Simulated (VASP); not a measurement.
## Lu: single point with LDA

Lu:

```xyz
2
Lattice="-2.0893 2.0893 1.2234 2.0893 -2.0893 1.2234 2.0893 2.0893 -1.2234" Properties=species:S:1:pos:R:3 pbc="T T T"
Lu    0.0000   -1.0447   -0.3059
Lu    0.0000    1.0447    0.3059
```

* Program: VASP 6.6.1
* Task: single point
* Functional: LDA
* Potentials or basis: VASP PAW PBE potentials, release 64 (Lu)
* Cutoff: 520 eV
* k mesh: 18 × 18 × 18
* Occupations: fermi-dirac, width 0.08 eV
* Spin: no spin polarisation

The pressure is 271.4 GPa. The band gap on the k mesh is zero (bands 25 and 26 overlap by 4.69 eV).

Stress tensor (GPa, compression positive):
```
276.94   0.00   0.00
  0.00 276.94   0.00
  0.00   0.00 260.44
```

Levels at points of the mesh, in eV from the Fermi level:
| k point | band 22 | band 23 | band 24 | band 25 | band 26 | band 27 | band 28 | band 29 |
| --- | --- | --- | --- | --- | --- | --- | --- | --- |
| (0.00, 0.00, 0.00) | -5.39 | -5.35 | -5.18 | -2.02 | -1.06 | 0.85 | 5.37 | 5.37 |
| (0.50, 0.00, 0.00) | -5.19 | -4.43 | -4.10 | -1.42 | 1.89 | 2.84 | 6.20 | 7.13 |
| (0.50, 0.50, 0.00) | -5.06 | -3.74 | -3.74 | 0.39 | 0.39 | 4.42 | 4.42 | 7.57 |
| (0.50, 0.50, 0.50) | -5.16 | -2.67 | -2.67 | 2.07 | 2.07 | 5.33 | 5.33 | 6.69 |

Run time: 3.5 min on 1 thread of Intel(R) Xeon(R) Platinum 8488C (Sapphire Rapids), on a shared host, peak memory 0.36 GiB.

Caveat: the stress differs along the axes, from 260 to 277 GPa; the PAW data sets were made with another functional, which shifts forces and pressure a little; spin-orbit coupling is left out, which moves the levels of the heavy elements.
